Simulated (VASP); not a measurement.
Runs of VASP 6.6.1 on Sr2TeS. It takes space group P4/mmm (No. 123, tetragonal). The conventional cell has a = 4.533 Å, b = 4.533 Å, c = 6.414 Å, α = 90.00°, β = 90.00°, γ = 90.00°. Within 4.2 Å of S (site symmetry 4/mmm) lie 6 Sr at 3.21 Å. Sr (site symmetry 4/mmm) has 4 Te at 3.21 Å and 2 S at 3.21 Å within 4.2 Å. Within 4.2 Å of Sr (site symmetry 4/mmm) lie 4 S at 3.21 Å and 2 Te at 3.21 Å. Te (site symmetry 4/mmm) has 6 Sr at 3.21 Å within 4.2 Å. 

```csv
level,potentials or basis,k mesh,cutoff (eV),gap on the mesh (eV),pressure (GPa)
PBE,"VASP PAW PBE potentials, release 64 (S, Sr_sv, Te)",8 × 8 × 6,500,1.94,0.4
LDA,"VASP PAW LDA potentials, release 64 (S, Sr_sv, Te)",8 × 8 × 6,500,1.80,-2.8
LDA,"VASP PAW LDA potentials, release 64 (S, Sr_sv, Te)",6 × 6 × 4,500,1.80,-2.8
r2SCAN,"VASP PAW PBE potentials, release 64 (S, Sr_sv, Te)",6 × 6 × 4,550,(a),0.1
PBE,"VASP PAW PBE potentials, release 64 (S, Sr_sv, Te)",6 × 6 × 4,500,1.94,0.4
```

Alike in all rows: task single point; no spin polarisation; cell as given; smearing gaussian 0.01 eV.

Question: Estimate the missing entries.

Answer: (a) 2.35.

Caveats: spin-orbit coupling is left out, which moves the levels of the heavy elements; the PAW data sets were made with another functional, which shifts forces and pressure a little (at least some runs).

A k mesh can miss the band edges, and the runs leave out spin-orbit coupling on Sr, Te.

Wall-clock times with 4 atoms in the input: LDA single point (2 runs), 2.3 to 4.3 min each; PBE single point (2 runs), 2.4 to 4.5 min each; r2SCAN single point, 9.3 min. They ran on one MPI rank of Intel Xeon 8259CL. Launch command: `mpirun -np 1 vasp_std > vasp.out`. The times give a sense of scale, and aren't a controlled comparison. The hosts were shared, so the times are rough.
